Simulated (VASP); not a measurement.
Crystal: Zn.

```
Zn
1.0
     2.86708    0.00000    0.00000
    -1.43354    2.48296    0.00000
     0.00000    0.00000    9.66863
Zn
4
Direct
  0.00000 0.00000 0.00000
  0.33333 0.66667 0.25000
  0.00000 0.00000 0.50000
  0.66667 0.33333 0.75000
```

This cell differs from its parent crystal: Cd replaced by Zn, lengths x 0.908, strained.

Base run:

```yaml
Program: VASP 6.6.1
Functional: PBEsol
Potentials_or_basis: VASP PAW PBE potentials, release 64 (Zn)
Cutoff: 500 eV
k_mesh: 9 × 9 × 2
Occupations: gaussian, width 0.1 eV
Spin: no spin polarisation
```

Its results: band gap on the k mesh zero (bands 24 and 25 overlap by 3.01 eV); pressure -9.5 GPa.

Q: The run is repeated on the same cell with these changes: k mesh from 9 × 9 × 2 to 18 × 18 × 6. What comes out?

A: Band gap on the k mesh zero (bands 24 and 25 overlap by 3.35 eV); pressure -10.2 GPa.

Caveats: the cell stands under tension; the PAW data sets were made with another functional, which shifts forces and pressure a little.

Run times: of two timed runs behind this (PBEsol single point; inputs of 4 atoms), the shorter took 30 s of wall time and the longer 2.6 min, on one MPI rank of Intel Xeon 8481C. Launch command: `mpirun -np 1 vasp_std > vasp.out`. The hosts were shared, so the times are rough.
